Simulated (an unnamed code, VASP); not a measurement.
**One calculation of Hf, two programs**

```
CELL_PARAMETERS angstrom
-3.46481 3.93514 1.53956
3.93514 -3.46481 1.53956
2.20064 2.20064 -0.67815
ATOMIC_POSITIONS crystal
Hf 0.02016 0.97984 0.00000
Hf 0.72984 0.27016 0.50000
```

Alike in both runs: task single point; functional revPBE; k mesh 12 × 12 × 11; occupations fermi-dirac, width 0.1 eV; no spin polarisation.

```csv
,VASP,unnamed code
version,VASP 6.6.1,unnamed code
potentials or method,"VASP PAW PBE potentials, release 64 (Hf_pv)","plane waves (420 eV) with PAW, scalar-relativistic"
plane-wave cutoff (eV),500,420
valence electrons in the cell,20,52
```

|  | VASP | unnamed code | unnamed code less VASP |
| --- | --- | --- | --- |
| pressure (GPa) | -6.7 | -6.3 | +0.41 |
| traceless stress, the component that is largest in VASP (GPa) | 0.35 | 0.34 | -0.013 |

VASP's potentials were made for PBE, not for revPBE. The functional is the same, so the differences come from potentials, cutoffs and numerics. VASP's potentials hold 20 valence electrons a cell and the unnamed code's 52, so a difference there can come from the potentials and not from the codes.

Spin-orbit coupling is off throughout.
